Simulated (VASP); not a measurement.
# BaAgF3 (R32) in VASP: relaxation of cell and atoms with PBE

Aim: the relaxation of cell and atoms of BaAgF3 with PBE.

All numbers are computed with VASP 6.6.1; they aren't measurements. Logs are shortened: lines on timing, memory, paths and dates and some standing lists are left out, and cuts for length are marked.

## (1) The cell of the first run

Symmetry: R32, No. 155, trigonal system. Conventional cell: a = 5.775 Å, b = 5.775 Å, c = 11.055 Å, α = 90.00°, β = 90.00°, γ = 120.00°. Within 4.1 Å of Ba (site symmetry 32) lie 12 F at 2.91 to 4.05 Å and 6 Ag at 3.81 Å. Ag (site symmetry 32) has 3 F at 1.38 Å within 1.8 Å. Within 1.8 Å of F (site symmetry 2) lie 1 Ag at 1.38 Å.

The cell was generated, and may not be a known phase.

## (2) Relaxation of cell and atoms, PBE

Contents of INCAR:

```
PREC = Accurate ; ENCUT = 600
EDIFF = 1E-7 ; ISMEAR = 0
SIGMA = 0.15 ; LREAL = False
LASPH = True ; NELM = 120
ALGO = Normal ; ISIF = 3
LWAVE = False ; LCHARG = False
GGA = PE ; IBRION = 2
NSW = 36 ; EDIFFG = -0.08
GGA_COMPAT = False ; NELMIN = 4
```

Contents of KPOINTS:

```
regular mesh
0
Gamma
  3 3 3
```

Contents of POSCAR:

```
BaAgF3
1.0
    2.8872524500      1.6669559800      3.6850287700
   -2.8872524500      1.6669559800      3.6850287700
    0.0000000000     -3.3339119600      3.6850287700
Ba Ag F
1 1 3
Direct
    0.5000000000      0.5000000000      0.5000000000
    0.0000000000      0.0000000000      0.0000000000
    0.7607770000      0.2392230000      0.0000000000
    0.0000000000      0.7607770000      0.2392230000
    0.2392230000      0.0000000000      0.7607770000
```

Potentials or basis: VASP PAW PBE potentials, release 64 (Ba_sv, Ag, F).

Started as:

```bash
$ cat potpaw_PBE.64/Ba_sv/POTCAR potpaw_PBE.64/Ag/POTCAR potpaw_PBE.64/F/POTCAR > POTCAR
$ mpirun -np 1 vasp_std > vasp.out
```

OUTCAR:

```text
PREC = Accurate
   ENCUT = 600
   EDIFF = 1E-7
   ISMEAR = 0
   LREAL = False
   LASPH = True
   NELM = 120
   ISIF = 3
   GGA = PE
   IBRION = 2
   NSW = 36
   EDIFFG = -0.08
   NELMIN = 4

 ion  position               nearest neighbor table
   1  0.500  0.500  0.500-   5 2.91   4 2.91   3 2.91   3 2.91   5 2.91   4 2.91   2 3.81   2 3.81
                             2 3.81   2 3.81   2 3.81   2 3.81
   2  0.000  0.000  0.000-   3 1.38   4 1.38   5 1.38   1 3.81   1 3.81   1 3.81   1 3.81   1 3.81
                             1 3.81
   3  0.761  0.239  0.000-   2 1.38   1 2.91   1 2.91
   4  0.000  0.761  0.239-   2 1.38   1 2.91   1 2.91
   5  0.239  0.000  0.761-   2 1.38   1 2.91   1 2.91

  LATTYP: Found a trigonal (rhomboedric) cell.
 ALAT       =     4.9693466356
 COS(alpha) =     0.3248489787

  Lattice vectors:

 A1 = (   2.8872524500,   1.6669559800,   3.6850287700)
 A2 = (  -2.8872524500,   1.6669559800,   3.6850287700)
 A3 = (   0.0000000000,  -3.3339119600,   3.6850287700)

Analysis of symmetry for initial positions (statically):
=====================================================================
 Subroutine PRICEL returns:
 Original cell was already a primitive cell.

 Routine SETGRP: Setting up the symmetry group for a
 trigonal (rhombohedral) supercell.

 Subroutine GETGRP returns: Found  6 space group operations
 (whereof  6 operations were pure point group operations)
 out of a pool of 12 trial point group operations.

The static configuration has the point symmetry D_3 .

Analysis of symmetry for dynamics (positions and initial velocities):
=====================================================================
 Subroutine PRICEL returns:
 Original cell was already a primitive cell.

 Routine SETGRP: Setting up the symmetry group for a
 trigonal (rhombohedral) supercell.

 Subroutine GETGRP returns: Found  6 space group operations
 (whereof  6 operations were pure point group operations)
 out of a pool of 12 trial point group operations.

The dynamic configuration has the point symmetry D_3 .

 Subroutine INISYM returns: Found  6 space group operations
 (whereof  6 operations are pure point group operations),
 and found     1 'primitive' translations

----------------------------------------------------------------------------------------

                                     Primitive cell

  volume of cell :     106.4146

  direct lattice vectors                    reciprocal lattice vectors
     2.887252450  1.666955980  3.685028770     0.173175020  0.099982644  0.090456101
    -2.887252450  1.666955980  3.685028770    -0.173175020  0.099982644  0.090456101
     0.000000000 -3.333911960  3.685028770     0.000000000 -0.199965288  0.090456101

  length of vectors
     4.969346636  4.969346636  4.969346636     0.219473057  0.219473057  0.219473057

  position of ions in fractional coordinates (direct lattice)
     0.500000000  0.500000000  0.500000000
     0.000000000  0.000000000  0.000000000
     0.760777000  0.239223000  0.000000000
     1.000000000  0.760777000  0.239223000
     0.239223000  1.000000000  0.760777000

  ion indices of the primitive-cell ions
   primitive index   ion index
                 1           1
                 2           2
                 3           3
                 4           4
                 5           5

----------------------------------------------------------------------------------------

 KPOINTS: regular mesh

Automatic generation of k-mesh.
 Grid dimensions read from file:
 generate k-points for:    3    3    3

 Generating k-lattice:

  Cartesian coordinates                     Fractional coordinates (reciprocal lattice)
     0.057725007  0.033327548  0.030152034     0.333333333 -0.000000000  0.000000000
    -0.057725007  0.033327548  0.030152034    -0.000000000  0.333333333  0.000000000
     0.000000000 -0.066655096  0.030152034     0.000000000  0.000000000  0.333333333

  Length of vectors
     0.073157686  0.073157686  0.073157686

  Shift w.r.t. Gamma in fractional coordinates (k-lattice)
     0.000000000  0.000000000  0.000000000

 Subroutine IBZKPT returns following result:
 ===========================================

 Found      6 irreducible k-points:

 Following reciprocal coordinates:
            Coordinates               Weight
  0.000000  0.000000  0.000000      1.000000
  0.333333 -0.000000  0.000000      6.000000
  0.333333  0.333333  0.000000      6.000000
 -0.333333  0.333333  0.000000      6.000000
  0.333333  0.333333  0.333333      2.000000
 -0.333333  0.333333  0.333333      6.000000
   k-points           NKPTS =      6   k-points in BZ     NKDIM =      6   number of bands    NBANDS=     25
   number of dos      NEDOS =    301   number of ions     NIONS =      5
   total plane-waves  NPLWV =  64000
   dimension x,y,z NGX =    40 NGY =   40 NGZ =   40
   dimension x,y,z NGXF=    80 NGYF=   80 NGZF=   80
   ions per type =               1   1   3
   NGX,Y,Z   is equivalent  to a cutoff of  13.38, 13.38, 13.38 a.u.
   NGXF,Y,Z  is equivalent  to a cutoff of  26.76, 26.76, 26.76 a.u.
 SYSTEM =  unknown system
   PREC   = accura    normal or accurate (medium, high low for compatibility)
   ISTART =      0    job   : 0-new  1-cont  2-samecut
   ICHARG =      2    charge: 1-file 2-atom 10-const
   ISPIN  =      1    spin polarized calculation?
   LNONCOLLINEAR =      F non collinear calculations
   LSORBIT =      F    spin-orbit coupling
   LASPH  =      T    aspherical Exc in radial PAW
   ENCUT  =  600.0 eV  44.10 Ry    6.64 a.u.   9.93  9.93  9.93*2*pi/ulx,y,z
   NELM   =    120;   NELMIN=  4; NELMDL= -5     # of ELM steps
   EDIFF  = 0.1E-06   stopping-criterion for ELM
   LREAL  =      F    real-space projection
   EDIFFG = -.8E-01   stopping-criterion for IOM
   NSW    =     36    number of steps for IOM
   IBRION =      2    ionic relax: 0-MD 1-quasi-New 2-CG
   NFREE  =      1    steps in history (QN), initial steepest desc. (CG)
   ISIF   =      3    stress and relaxation
   ISYM   =      2    0-nonsym 1-usesym 2-fastsym
   POTIM  = 0.5000    time-step for ionic-motion
   TEBEG  =    0.0;   TEEND  =   0.0 temperature during run
   PSTRESS=    0.0 pullay stress
   NELECT =      42.0000    total number of electrons
   NUPDOWN=      -1.0000    fix difference up-down
   EMIN   =  10.00;   EMAX   =-10.00  energy-range for DOS
   EFERMI =   0.00;   METHOD = LEGACY
   ISMEAR =     0;   SIGMA  =   0.15  broadening in eV -4-tet -1-fermi 0-gaus
   EFERMI_NEDOS =   21; number of points for ismear=-14 and -15
   IALGO  =     38    algorithm
   IMIX   =      4    mixing-type and parameters
     AMIX     =   0.40;   BMIX     =  1.00
     AMIX_MAG =   1.60;   BMIX_MAG =  1.00
  volume/ion in A,a.u.               =      21.28       143.62
  Fermi-wavevector in a.u.,A,eV,Ry     =   1.200856  2.269289 19.620350  1.442055
  Thomas-Fermi vector in A             =   2.336681
   LORBIT       =      0    0 simple, 1 ext, 2 COOP (PROOUT), +10 PAW based schemes
   GGA     = PE    functional components
   LHFCALC =     F    Hartree Fock is set to
   AEXX    =    0.0000 exact exchange contribution
   IVDW    =     0    specifies the selected vdW correction
   LEPSILON=     F    determine dielectric tensor
   LRPA    =     F    only Hartree local field effects (RPA)
 conjugate gradient relaxation of ions
 non-spin polarized calculation
 Gauss-broadening in eV      SIGMA  =   0.15
  energy-cutoff  :      600.00
  volume of cell :      106.41
 maximum number of plane-waves:      3567
   NGX = 19   NGY = 19   NGZ = 19

--------------------------------------- Ionic step        1  -------------------------------------------

 number of electron      41.9999987 magnetization

 Free energy of the ion-electron system (eV)
  ---------------------------------------------------
  ext. energy  EPLUGINS =         0.00000000
  ---------------------------------------------------
  free energy    TOTEN  =        15.61738739 eV

  energy without entropy =       15.67803866  energy(sigma->0) =       15.64771303

 E-fermi :   4.6536     XC(G=0):  -8.5597

 val. band max:        4.6249980327   @ k =  -0.3333   0.3333   0.3333
 cond. band min:       4.7166858398   @ k =   0.3333   0.3333   0.3333
 fundamental gap:      0.0916878071
 Fermi energy:         4.6535865610

 k-point     1 :       0.0000    0.0000    0.0000
  band No.  band energies     occupation
      1     -25.9564      2.00000
      2     -25.0036      2.00000
      3     -24.8256      2.00000
      4     -24.8256      2.00000
      5     -10.8339      2.00000
      6     -10.8339      2.00000
[... 195 lines left out ...]
--------------------------------------- Ionic step        2  -------------------------------------------

 number of electron      41.9999932 magnetization

------------------------ aborting loop EDIFF was not reached (unconverged)  ----------------------------

  FORCE on cell =-STRESS in cart. coord.  units (eV):
  Direction    XX          YY          ZZ          XY          YZ          ZX
  --------------------------------------------------------------------------------------
  -------------------------------------------------------------------------------------
  Total      -31.3337705    -31.3337706    105.9819111      0.0000000      0.0000000     -0.0000000
  in kB     -106.4696819   -106.4696821    360.1181781      0.0000000      0.0000000     -0.0000000
  external PRESSURE =      49.0596047 kB  Pullay stress =       0.0000000 kB
[... 59 lines left out ...]
  FREE ENERGIE OF THE ION-ELECTRON SYSTEM (eV)
  ---------------------------------------------------
  free  energy   TOTEN  =        40.4168050895 eV

  energy  without entropy=       40.4187388534  energy(sigma->0) =       40.41777197

[... ionic steps 4 to 25 ...]

--------------------------------------- Ionic step       26  -------------------------------------------

 number of electron      41.9999974 magnetization

------------------------ aborting loop because EDIFF is reached ----------------------------------------
[... 73 lines left out ...]
--------------------------------------- Ionic step       28  -------------------------------------------

 number of electron      41.9999985 magnetization

 Free energy of the ion-electron system (eV)
  ---------------------------------------------------
  ext. energy  EPLUGINS =         0.00000000
  ---------------------------------------------------
  free energy    TOTEN  =       -23.01951352 eV

  energy without entropy =      -23.01951352  energy(sigma->0) =      -23.01951352

 E-fermi :  -0.1397     XC(G=0):  -8.1048

 val. band max:       -0.8212227931   @ k =   0.3333   0.3333   0.0000
 cond. band min:       1.7243796055   @ k =   0.0000   0.0000   0.0000
 fundamental gap:      2.5456023986
 Fermi energy:        -0.1396913793

 k-point     1 :       0.0000    0.0000    0.0000
  band No.  band energies     occupation
      1     -25.6702      2.00000
      2     -21.5687      2.00000
      3     -21.5687      2.00000
      4     -21.4701      2.00000
      5     -10.9405      2.00000
      6     -10.8994      2.00000
[... 189 lines left out ...]
  FREE ENERGIE OF THE ION-ELECTRON SYSTEM (eV)
  ---------------------------------------------------
  free  energy   TOTEN  =       -23.0195135221 eV

  energy  without entropy=      -23.0195135220  energy(sigma->0) =      -23.01951352

 reached required accuracy - stopping structural energy minimisation
```

Run time: 12 min. Hardware: 1 thread of Intel Xeon 8481C, shared host; peak memory 0.27 GiB.

What came out:

* Free energy: -23.0195 eV
* Relaxed volume: 22.73 Å³/atom
* Relaxed cell: a = 4.902 Å, b = 4.902 Å, c = 4.902 Å, α = 80.75°, β = 80.75°, γ = 80.75°
* Space group after relaxing (to 0.1 Å): R32 (No. 155)
* Pressure after relaxing: 0.2 GPa
* Largest force after relaxing: 0.067 eV/Å
* Band gap on the k mesh: 2.55 eV (least direct gap 2.65 eV)

Forces on the atoms (eV/Å):
```
Ba   0.000  0.000  0.000
Ag   0.000  0.000  0.000
F   -0.067  0.000  0.000
F    0.034 -0.058  0.000
F    0.034  0.058  0.000
```

Final structure:
```yaml
crystal:
  lattice:
    - [3.17574, 1.83351, 3.25342]
    - [-3.17574, 1.83351, 3.25342]
    - [0.00000, -3.66703, 3.25342]
  atoms:
    - { symbol: Ba, position: [0.50000, 0.50000, 0.50000] }
    - { symbol: Ag, position: [0.00000, 0.00000, 0.00000] }
    - { symbol: F, position: [0.64698, 0.35302, 0.00000] }
    - { symbol: F, position: [0.00000, 0.64698, 0.35302] }
    - { symbol: F, position: [0.35302, 0.00000, 0.64698] }
```

Levels at points of the mesh, in eV from the valence-band top:
```tsv
k point	band 18	band 19	band 20	band 21	band 22	band 23	band 24	band 25
(0.00, 0.00, 0.00)	-0.76	-0.76	-0.10	-0.10	2.55	7.55	7.55	7.78
```

Caveat: the k points lie up to 0.44 Å⁻¹ apart in the final cell; spin-orbit coupling is left out, which moves the levels of the heavy elements; the relaxation stopped at a loose force limit of 0.08 eV/Å, so its end isn't a converged minimum. A k mesh can miss the band edges.
